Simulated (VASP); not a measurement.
A run of VASP 6.6.1 is set up as follows.

INCAR

```
SYSTEM = TiCo
ALGO = Normal ; EDIFF = 1E-6
ENCUT = 600 ; GGA = PE
GGA_COMPAT = .FALSE. ; ISIF = 2
ISMEAR = 0 ; ISPIN = 2
LASPH = .TRUE. ; LCHARG = .TRUE.
LELF = .TRUE. ; LMAXMIX = 4
LORBIT = 11 ; LREAL = .FALSE.
LVHAR = .TRUE. ; LWAVE = .FALSE.
MAGMOM = 0 1.8 ; NBANDS = 22
NELM = 200 ; PREC = Accurate
SIGMA = 0.1
```

File KPOINTS:

```
k-points
0
G
  9 9 9
  0 0 0
```

Contents of POSCAR:

```
TiCo
1.0
    2.9861110000      0.0000000000      0.0000000000
    0.0000000000      2.9861110000      0.0000000000
    0.0000000000      0.0000000000      2.9861110000
Ti Co
1 1
Direct
    0.0000000000      0.0000000000      0.0000000000
    0.5000000000      0.5000000000      0.5000000000
```

Potentials or basis: VASP PAW PBE potentials, release 64 (Ti_sv, Co).

The run is started by

```console
$ cat potpaw_PBE.64/Ti_sv/POTCAR potpaw_PBE.64/Co/POTCAR > POTCAR
$ mpirun -np 1 vasp_std > vasp.out
```

(1) Predict the net moment.

(2) Estimate the site moments.

(3) What does it give for the pressure?

Results:

(1) 0.80 μB per cell.

(2) Ti -0.03; Co +0.88 μB.

(3) -1.2 GPa.

The PBE single point behind this (2 atoms in its input) took 61 s (wall time) on one MPI rank of Intel Xeon 8481C. The host was shared with other jobs.
